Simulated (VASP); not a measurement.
Wanted: the native input for a VASP 6.6.1 run.

| Item | Value |
| --- | --- |
| Task | single point |
| Functional | PBE |
| Potentials or basis | VASP PAW PBE potentials, release 64 (Fe, Pt) |
| Cutoff | 520 eV |
| k mesh | 18 × 18 × 6 |
| Occupations | gaussian, width 0.1 eV |
| Spin | collinear spin |
| Starting moments | [3.31, 0.11, 0.32, 0.32] μB |
| Dipole correction | no |
| Further INCAR settings | ALGO = Normal; EDIFF = 1e-06; NBANDS = 31 |

The structure of FePt3 lies in POSCAR:

```
FePt3
1.0
    2.7491680420      0.0000000000      0.0000000000
   -1.3745840210      2.3808493636      0.0000000000
    0.0000000000      0.0000000000      9.1406176000
Fe Pt
1 3
Direct
    0.6666666667      0.3333333333      0.5000000000
    0.6666666667      0.3333333333      0.0000000000
    0.3333333333      0.6666666667      0.7310830000
    0.3333333333      0.6666666667      0.2689170000
```

The input as run:

INCAR

```
  PREC = Accurate
  ENCUT = 520
  EDIFF = 1E-6
  ISMEAR = 0
  SIGMA = 0.1
  LREAL = F
  LASPH = T
  NELM = 150
  ALGO = Normal
  ISIF = 2
  LWAVE = F
  LCHARG = F
  ISPIN = 2
  MAGMOM = 3.31 0.11 0.32 0.32
  LORBIT = 11
  LMAXMIX = 4
  GGA = PE
  NBANDS = 31
```

KPOINTS

```
regular mesh
0
Gamma
  18 18 6
```

Potentials or basis: VASP PAW PBE potentials, release 64 (Fe, Pt).

Command:

```sh
$ cat potpaw_PBE.64/Fe/POTCAR potpaw_PBE.64/Pt/POTCAR > POTCAR
$ mpirun -np 1 vasp_std > vasp.out
```

It gave:

| Property | Result |
| --- | --- |
| Pressure | -0.5 GPa |
| Net moment | 3.67 μB per cell |
| Site moments | Fe +2.98; Pt +0.09, +0.28 (each value once) μB |
| Valence electrons inside the program's atomic spheres | Fe 6.97; Pt 9.20, 9.30 (each value once) |

Wall time 16 min on 1 thread of Oxide Virtual Turin-like Processor, with other jobs on the host, peak memory 0.46 GiB.
